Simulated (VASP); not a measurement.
# Ga2SbP (P-4m2) in VASP: a series of runs, part 2 of 2

VASP 6.6.1. Earlier steps stand in the parts before.

## (3) Single point, r2SCAN

POSCAR

```
Ga2SbP
1.0
    4.1004999376      0.0000000000      0.0000000000
    0.0000000000      4.1004999376      0.0000000000
    0.0000000000      0.0000000000     11.5583976816
P Ga Sb
2 4 2
Direct
    0.5000000000      0.0000000000      0.1114562508
    0.0000000000      0.5000000000      0.8885437492
    0.5000000000      0.5000000000      0.0000000000
    0.0000000000      0.0000000000      0.7766587209
    0.5000000000      0.5000000000      0.5000000000
    0.0000000000      0.0000000000      0.2233412791
    0.5000000000      0.0000000000      0.6378707674
    0.0000000000      0.5000000000      0.3621292326
```

INCAR.step1

```
PREC     = Accurate       # precision mode
ENCUT    = 520            # plane-wave cutoff, eV
ISMEAR   = 0              # smearing method
SIGMA    = 0.01           # smearing width, eV
LREAL    = False          # projectors in reciprocal space
LASPH    = True           # aspherical terms in the spheres
NELM     = 80             # most SCF steps
NBANDS   = 46             # bands
GGA      = PE             # functional
ALGO     = Normal         # electronic algorithm
EDIFF    = 1E-4           # SCF threshold, eV
LWAVE    = True           # write WAVECAR
LCHARG   = False          # write CHGCAR
```

INCAR.step2

```
PREC     = Accurate       # precision mode
ENCUT    = 520            # plane-wave cutoff, eV
EDIFF    = 1E-6           # SCF threshold, eV
ISMEAR   = 0              # smearing method
SIGMA    = 0.01           # smearing width, eV
LREAL    = False          # projectors in reciprocal space
LASPH    = True           # aspherical terms in the spheres
NELM     = 80             # most SCF steps
ALGO     = Normal         # electronic algorithm
ISIF     = 2              # what is computed and relaxed
LWAVE    = False          # write WAVECAR
LCHARG   = False          # write CHGCAR
METAGGA  = R2SCAN         # meta-GGA
LMIXTAU  = True         
NBANDS   = 46             # bands
ISTART   = 1
```

KPOINTS

```
regular mesh
0
Gamma
  6 6 2
```

Potentials or basis: VASP PAW PBE potentials, release 64 (P, Ga_d, Sb).

Command:

```sh
> cat potpaw_PBE.64/P/POTCAR potpaw_PBE.64/Ga_d/POTCAR potpaw_PBE.64/Sb/POTCAR > POTCAR
> cp INCAR.step1 INCAR
> mpirun -np 1 vasp_std > vasp.out
> cp INCAR.step2 INCAR
> mpirun -np 1 vasp_std > vasp.out
```

OUTCAR:

```text
PREC = Accurate
   ENCUT = 520
   EDIFF = 1E-6
   ISMEAR = 0
   LREAL = False
   LASPH = True
   NELM = 80
   ISIF = 2
   METAGGA = R2SCAN
   ISTART = 1

 ion  position               nearest neighbor table
   1  0.500  0.000  0.111-   3 2.42   3 2.42   6 2.42   6 2.42
   2  0.000  0.500  0.889-   3 2.42   3 2.42   4 2.42   4 2.42
   3  0.500  0.500  0.000-   1 2.42   2 2.42   1 2.42   2 2.42
   4  0.000  0.000  0.777-   2 2.42   2 2.42   7 2.60   7 2.60
   5  0.500  0.500  0.500-   7 2.60   8 2.60   7 2.60   8 2.60
   6  0.000  0.000  0.223-   1 2.42   1 2.42   8 2.60   8 2.60
   7  0.500  0.000  0.638-   5 2.60   5 2.60   4 2.60   4 2.60
   8  0.000  0.500  0.362-   5 2.60   5 2.60   6 2.60   6 2.60

  LATTYP: Found a simple tetragonal cell.
 ALAT       =     4.1004999376
 C/A-ratio  =     2.8187776753

  Lattice vectors:

 A1 = (   4.1004999376,   0.0000000000,   0.0000000000)
 A2 = (   0.0000000000,   4.1004999376,   0.0000000000)
 A3 = (   0.0000000000,   0.0000000000,  11.5583976816)

Analysis of symmetry for initial positions (statically):
=====================================================================
 Subroutine PRICEL returns:
 Original cell was already a primitive cell.

 Routine SETGRP: Setting up the symmetry group for a
 simple tetragonal supercell.

 Subroutine GETGRP returns: Found  8 space group operations
 (whereof  8 operations were pure point group operations)
 out of a pool of 16 trial point group operations.

The static configuration has the point symmetry D_2d.

Analysis of symmetry for dynamics (positions and initial velocities):
=====================================================================
 Subroutine PRICEL returns:
 Original cell was already a primitive cell.

 Routine SETGRP: Setting up the symmetry group for a
 simple tetragonal supercell.

 Subroutine GETGRP returns: Found  8 space group operations
 (whereof  8 operations were pure point group operations)
 out of a pool of 16 trial point group operations.

The dynamic configuration has the point symmetry D_2d.

 Subroutine INISYM returns: Found  8 space group operations
 (whereof  8 operations are pure point group operations),
 and found     1 'primitive' translations

----------------------------------------------------------------------------------------

                                     Primitive cell

  volume of cell :     194.3441

  direct lattice vectors                    reciprocal lattice vectors
     4.100499938  0.000000000  0.000000000     0.243872702  0.000000000  0.000000000
     0.000000000  4.100499938  0.000000000     0.000000000  0.243872702  0.000000000
     0.000000000  0.000000000 11.558397682     0.000000000  0.000000000  0.086517182

  length of vectors
     4.100499938  4.100499938 11.558397682     0.243872702  0.243872702  0.086517182

  position of ions in fractional coordinates (direct lattice)
     0.500000000  0.000000000  0.111456251
[... 32 lines left out ...]
     0.000000000  0.000000000  0.043258591     0.000000000  0.000000000  0.500000000

  Length of vectors
     0.040645450  0.040645450  0.043258591

  Shift w.r.t. Gamma in fractional coordinates (k-lattice)
     0.000000000  0.000000000  0.000000000

 Subroutine IBZKPT returns following result:
 ===========================================

 Found     20 irreducible k-points:

 Following reciprocal coordinates:
            Coordinates               Weight
  0.000000  0.000000  0.000000      1.000000
  0.166667  0.000000  0.000000      4.000000
  0.333333  0.000000  0.000000      4.000000
  0.500000  0.000000  0.000000      2.000000
  0.166667  0.166667  0.000000      4.000000
  0.333333  0.166667  0.000000      8.000000
[... 12 lines left out ...]
  0.500000  0.333333  0.500000      4.000000
  0.500000  0.500000  0.500000      1.000000
   k-points           NKPTS =     20   k-points in BZ     NKDIM =     20   number of bands    NBANDS=     46
   number of dos      NEDOS =    301   number of ions     NIONS =      8
   total plane-waves  NPLWV =  81000
   dimension x,y,z NGX =    30 NGY =   30 NGZ =   90
   dimension x,y,z NGXF=    60 NGYF=   60 NGZF=  180
   ions per type =               2   4   2
   NGX,Y,Z   is equivalent  to a cutoff of  12.16, 12.16, 12.94 a.u.
   NGXF,Y,Z  is equivalent  to a cutoff of  24.33, 24.33, 25.89 a.u.
 SYSTEM =  unknown system
   PREC   = accura    normal or accurate (medium, high low for compatibility)
   ISTART =      1    job   : 0-new  1-cont  2-samecut
   ICHARG =      0    charge: 1-file 2-atom 10-const
   ISPIN  =      1    spin polarized calculation?
   LNONCOLLINEAR =      F non collinear calculations
   LSORBIT =      F    spin-orbit coupling
   LASPH  =      T    aspherical Exc in radial PAW
   ENCUT  =  520.0 eV  38.22 Ry    6.18 a.u.   7.62  7.62 21.49*2*pi/ulx,y,z
   NELM   =     80;   NELMIN=  2; NELMDL=  0     # of ELM steps
   EDIFF  = 0.1E-05   stopping-criterion for ELM
   LREAL  =      F    real-space projection
[... 7 lines left out ...]
   TEBEG  =    0.0;   TEEND  =   0.0 temperature during run
   PSTRESS=    0.0 pullay stress
   NELECT =      72.0000    total number of electrons
   NUPDOWN=      -1.0000    fix difference up-down
   EMIN   =  10.00;   EMAX   =-10.00  energy-range for DOS
   EFERMI =   0.00;   METHOD = LEGACY
   ISMEAR =     0;   SIGMA  =   0.01  broadening in eV -4-tet -1-fermi 0-gaus
   EFERMI_NEDOS =   21; number of points for ismear=-14 and -15
   IALGO  =     38    algorithm
   IMIX   =      4    mixing-type and parameters
     AMIX     =   0.40;   BMIX     =  1.00
     AMIX_MAG =   1.60;   BMIX_MAG =  1.00
  volume/ion in A,a.u.               =      24.29       163.94
  Fermi-wavevector in a.u.,A,eV,Ry     =   1.175787  2.221915 18.809709  1.382475
  Thomas-Fermi vector in A             =   2.312162
   LORBIT       =      0    0 simple, 1 ext, 2 COOP (PROOUT), +10 PAW based schemes
   METAGGA = R2SCAN    functional components
   LHFCALC =     F    Hartree Fock is set to
   AEXX    =    0.0000 exact exchange contribution
   IVDW    =     0    specifies the selected vdW correction
   LEPSILON=     F    determine dielectric tensor
   LRPA    =     F    only Hartree local field effects (RPA)
 non-spin polarized calculation
 Gauss-broadening in eV      SIGMA  =   0.01
  energy-cutoff  :      520.00
  volume of cell :      194.34
 maximum number of plane-waves:      5262
   NGX = 15   NGY = 15   NGZ = 43

 number of electron      72.0000055 magnetization

 Free energy of the ion-electron system (eV)
  ---------------------------------------------------
  ext. energy  EPLUGINS =         0.00000000
  ---------------------------------------------------
  free energy    TOTEN  =      -117.54188397 eV

  energy without entropy =     -117.54188397  energy(sigma->0) =     -117.54188397

 E-fermi :   4.9345     XC(G=0): -10.1116

 val. band max:        4.8805824513   @ k =   0.0000   0.0000   0.0000
 cond. band min:       5.5028447882   @ k =   0.0000   0.0000   0.0000
 fundamental gap:      0.6222623369
 Fermi energy:         4.9345194828

 k-point     1 :       0.0000    0.0000    0.0000
  band No.  band energies     occupation
      1     -10.8490      2.00000
      2     -10.7800      2.00000
      3     -10.7800      2.00000
      4     -10.7409      2.00000
      5     -10.7192      2.00000
      6     -10.7014      2.00000
[... 969 lines left out ...]
     45      12.1969      0.00000
     46      12.4689      0.00000

------------------------ aborting loop because EDIFF is reached ----------------------------------------

  FORCE on cell =-STRESS in cart. coord.  units (eV):
  Direction    XX          YY          ZZ          XY          YZ          ZX
  --------------------------------------------------------------------------------------
  -------------------------------------------------------------------------------------
  Total        0.0970366      0.0970366      0.1021441      0.0000000      0.0000000     -0.0000000
  in kB        0.7999724      0.7999724      0.8420784      0.0000000      0.0000000     -0.0000000
  external PRESSURE =       0.8140077 kB  Pullay stress =       0.0000000 kB

 VOLUME and BASIS-vectors are now :
 -----------------------------------------------------------------------------
  energy-cutoff  :      520.00
  volume of cell :      194.34
      direct lattice vectors                 reciprocal lattice vectors
     4.100499938  0.000000000  0.000000000     0.243872702  0.000000000  0.000000000
     0.000000000  4.100499938  0.000000000     0.000000000  0.243872702  0.000000000
     0.000000000  0.000000000 11.558397682     0.000000000  0.000000000  0.086517182

 POSITION                                       TOTAL-FORCE (eV/Angst)
 -----------------------------------------------------------------------------------
      2.05025      0.00000      1.28826        -0.000000     -0.000000     -0.003103
      0.00000      2.05025     10.27014        -0.000000     -0.000000      0.003103
      2.05025      2.05025      0.00000        -0.000000      0.000000      0.000000
      0.00000      0.00000      8.97693         0.000000     -0.000000      0.016119
      2.05025      2.05025      5.77920        -0.000000     -0.000000      0.000000
      0.00000      0.00000      2.58147         0.000000     -0.000000     -0.016119
      2.05025      0.00000      7.37276        -0.000000     -0.000000      0.006093
      0.00000      2.05025      4.18563        -0.000000     -0.000000     -0.006093
 -----------------------------------------------------------------------------------
    total drift:                                0.000000      0.000000     -0.000000

  FREE ENERGIE OF THE ION-ELECTRON SYSTEM (eV)
  ---------------------------------------------------
  free  energy   TOTEN  =      -117.5418839679 eV

  energy  without entropy=     -117.5418839679  energy(sigma->0) =     -117.54188397
```

It took 5.2 min on 1 thread of AMD EPYC 9R45 (Zen 5), shared host; peak memory 0.36 GiB.

Results:

```yaml
Free_energy: -117.5419 eV
Pressure: 0.1 GPa
Largest_force: 0.016 eV/Å
Band_gap_on_the_k_mesh: 0.62 eV
```

Forces in eV/Å, atoms in the order of the input:
```
P    0.000  0.000 -0.003
P    0.000  0.000  0.003
Ga   0.000  0.000  0.000
Ga   0.000  0.000  0.016
Ga   0.000  0.000  0.000
Ga   0.000  0.000 -0.016
Sb   0.000  0.000  0.006
Sb   0.000  0.000 -0.006
```

Levels at points of the mesh, in eV from the valence-band top:
```tsv
k point	band 34	band 35	band 36	band 37	band 38	band 39
(0.00, 0.00, 0.00)	-0.34	0.00	0.00	0.62	1.02	1.23
(0.50, 0.00, 0.00)	-1.45	-0.69	-0.68	0.81	0.86	2.60
(0.50, 0.50, 0.00)	-2.95	-2.90	-2.90	1.31	1.33	1.43
(0.00, 0.00, 0.50)	-1.20	-0.36	-0.36	0.80	1.17	1.65
(0.50, 0.00, 0.50)	-2.30	-0.69	-0.68	1.46	1.56	2.28
(0.50, 0.50, 0.50)	-3.27	-3.09	-3.09	2.21	2.24	2.29
```

Caveat: semilocal functionals underestimate gaps, and a narrow one can read as zero; the PAW data sets were made with another functional, which shifts forces and pressure a little; spin-orbit coupling is left out, which moves the levels of the heavy elements.
